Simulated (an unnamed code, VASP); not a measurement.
## BeTeS4 in VASP and in the unnamed code

```
Be Te S
1.0
     4.20124   -3.81486    0.31929
     4.20124    3.81486    0.31929
    -0.28543    0.00000    3.73910
Be Te S
1 1 4
Direct
  0.00000 0.00000 0.00000
  0.50000 0.50000 0.50000
  0.71494 0.71494 0.00008
  0.83965 0.16035 0.50000
  0.16035 0.83965 0.50000
  0.28506 0.28506 0.99992
```

Change from the starting cell: species swapped into the LiAgF4 type (C2/m, No. 12).

Alike in both runs: functional PBE; k mesh 2 × 2 × 3; occupations gaussian, width 0.15 eV; no spin polarisation.

The unnamed code relaxed the structure, and its values are those at the end. VASP's run is a single point on that final structure, the one shown.

|  | VASP | unnamed code |
| --- | --- | --- |
| version | VASP 6.6.1 | unnamed code |
| potentials or method | VASP PAW PBE potentials, release 64 (Be, Te, S) | scalar-relativistic, plane waves, PAW |
| plane-wave cutoff (eV) | 600 | 420 |
| valence electrons in the cell | 32 | 42 |

|  | VASP | unnamed code | unnamed code less VASP |
| --- | --- | --- | --- |
| gap on the k mesh at the Fermi level (eV) | none | none | - |
| pressure (GPa) | -0.1 | 0.1 | +0.13 |
| rms of the force components (eV/Å) | 0.014 | 0.008 | -0.0059 |

A gap of «none» marks a metal or a gap that the smearing closes. VASP's potentials hold 32 valence electrons a cell and the unnamed code's 42, so a difference there can come from the potentials and not from the codes.

The k mesh is coarse, so the values compare programs but aren't converged. Neither program's run includes spin-orbit coupling.

How long it took:

|  | VASP | unnamed code |
| --- | --- | --- |
| wall time | not given | 25 s |
| run on | 1 core | 1 thread |
| processor | Intel Xeon 8259CL | AMD EPYC 7R43 (Zen 3) |
| launch command | `mpirun -np 1 vasp_std > vasp.out` | `dft run input.yaml --threads 1 --pin off --max-ram 2560MiB --backend cpu --events-out ev --progress --plain --runs-dir out` |

Each time is that of a single run on a shared host, so it is rough. The unnamed code's time covers its whole relaxation, of 11 steps. The unnamed code was a development build. These times show the scale of the cost.
